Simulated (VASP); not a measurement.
Wanted: the native input for a VASP 6.6.1 run.

| Property | Result |
| --- | --- |
| Task | single point |
| Functional | LDA |
| Potentials or basis | VASP PAW LDA potentials, release 64 (Rh_pv, Pt) |
| Cutoff | 520 eV |
| k mesh | 10 × 10 × 10 |
| Occupations | gaussian, width 0.05 eV |
| Spin | no spin polarisation |
| Dipole correction | no |
| Further INCAR settings | ALGO = Fast; EDIFF = 1e-07; NBANDS = 30 |

The structure of Pt3Rh lies in POSCAR:

```
Pt3Rh
1.0
    3.9098689896      0.0000000000      0.0000000000
    0.0000000000      3.9098689896      0.0000000000
    0.0000000000      0.0000000000      3.9098689896
Rh Pt
1 3
Direct
    0.5000000000      0.5000000000      0.5000000000
    0.5000000000      0.0000000000      0.0000000000
   -0.0002282122      0.5073457191     -0.0104654273
    0.0000000000      0.0000000000      0.5000000000
```

One way to write it, as run:

INCAR

```
SYSTEM = Pt3Rh
PREC = Accurate
ENCUT = 520
EDIFF = 1E-7
ISMEAR = 0
SIGMA = 0.05
LREAL = .FALSE.
LASPH = .TRUE.
NELM = 100
ALGO = Fast
ISIF = 2
LWAVE = .FALSE.
LCHARG = .FALSE.
GGA = CA
NBANDS = 30
```

KPOINTS

```
regular mesh
0
G
  10 10 10
  0 0 0
```

Potentials or basis: VASP PAW LDA potentials, release 64 (Rh_pv, Pt).

Run with:

```console
$ cat potpaw_LDA.64/Rh_pv/POTCAR potpaw_LDA.64/Pt/POTCAR > POTCAR
$ mpirun -np 1 vasp_std > vasp.out
```

It gave:

```
Pressure               : -10.2 GPa
Largest force          : 0.576 eV/Å
Band gap on the k mesh : zero (an odd number of electrons rules out a gap without spin polarisation)
```

Caveat: the cell stands under tension; spin-orbit coupling is left out, which moves the levels of the heavy elements.

Run time: 7.2 min on 1 thread of Intel(R) Xeon(R) 6975P-C (Granite Rapids), on a shared host, peak memory 0.77 GiB.
